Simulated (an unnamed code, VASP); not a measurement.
## MoS2: VASP beside the unnamed code

The input INCAR:

```
PREC = Accurate
ENCUT = 600
EDIFF = 1E-7
ISMEAR = -1
SIGMA = 0.05
LREAL = F
LASPH = T
NELM = 80
ALGO = Normal
ISIF = 3
LWAVE = F
LCHARG = F
GGA = RP
IVDW = 12
IBRION = 2
NSW = 60
EDIFFG = -0.01
```

File KPOINTS:

```
regular mesh
0
Gamma
  10 10 3
```

The input POSCAR:

```
MoS2
1.0
    3.1690000000      0.0000000000      0.0000000000
   -1.5845000000      2.7444345046      0.0000000000
    0.0000000000      0.0000000000     12.3240000000
Mo S
2 4
Direct
    0.6666666667      0.3333333333      0.7500000000
    0.3333333333      0.6666666667      0.2500000000
    0.6666666667      0.3333333333      0.3770000000
    0.3333333333      0.6666666667      0.8770000000
    0.6666666667      0.3333333333      0.1230000000
    0.3333333333      0.6666666667      0.6230000000
```

input.yaml

```yaml
crystal:
  lattice:
    - [3.169, 0.0, 0.0]
    - [-1.5845, 2.7444345046, 0.0]
    - [0.0, 0.0, 12.324]
  atoms:
    - { symbol: Mo, position: [0.6666666667, 0.3333333333, 0.75] }
    - { symbol: Mo, position: [0.3333333333, 0.6666666667, 0.25] }
    - { symbol: S, position: [0.6666666667, 0.3333333333, 0.377] }
    - { symbol: S, position: [0.3333333333, 0.6666666667, 0.877] }
    - { symbol: S, position: [0.6666666667, 0.3333333333, 0.123] }
    - { symbol: S, position: [0.3333333333, 0.6666666667, 0.623] }
hamiltonian:
  xc: rpbe
  pseudopotentials: { kind: paw }
  dispersion: d3bj
kpoints:
  mp_grid: { grid: [10, 10, 3] }
scf:
  occupations: { method: fermi_dirac, width: 0.05 }
output:
  forces: true
  stress: true
relax:
  f_tol: 0.01
  max_steps: 40
  cell: { stress_tol: 0.05 }
```

Alike in both runs: task relaxation of cell and atoms; functional RPBE; dispersion D3(BJ); k mesh 10 × 10 × 3; occupations fermi-dirac, width 0.05 eV; no spin polarisation.

|  | VASP | unnamed code |
| --- | --- | --- |
| version | VASP 6.6.1 | unnamed code |
| potentials or method | VASP PAW PBE potentials, release 64 (Mo_sv, S) | unnamed-code PAW |
| plane-wave cutoff (eV) | 600 | 420 |
| valence electrons in the cell | 52 | 52 |

|  | VASP | unnamed code | unnamed code less VASP |
| --- | --- | --- | --- |
| relaxed volume (Å³/atom) | 14.47 | 14.49 | +0.013 |
| relaxed length of the cell vector where the two differ most in proportion (Å) | 2.989 | 2.990 | +0.0012 |

VASP's potentials were made for PBE, not for RPBE.

Noted on VASP's run: the volume moved by over 15 %. Noted on the unnamed code's run: the volume moved by over 15 %; the plane-wave basis is chosen anew once the cell has moved, so the energies of steps on either side of that aren't comparable.

Time and hardware:

|  | VASP | unnamed code |
| --- | --- | --- |
| wall time | not given | 79 s |
| run on | 1 core | 2 threads |
| processor | Intel Xeon 6975P-C (Granite Rapids) | Intel Xeon at 2.5 GHz (Skylake/Cascade Lake) |
| launch command | `mpirun -np 1 vasp_std > vasp.out` | `dft run input.yaml --threads 2 --pin off --max-ram 5632MiB --backend cpu --events-out ev --progress --plain --runs-dir out` |

Each time is that of a single run on a shared host, so it is rough. The unnamed code's time covers its whole relaxation, of 8 steps. The unnamed code was a development build. These times show the scale of the cost.
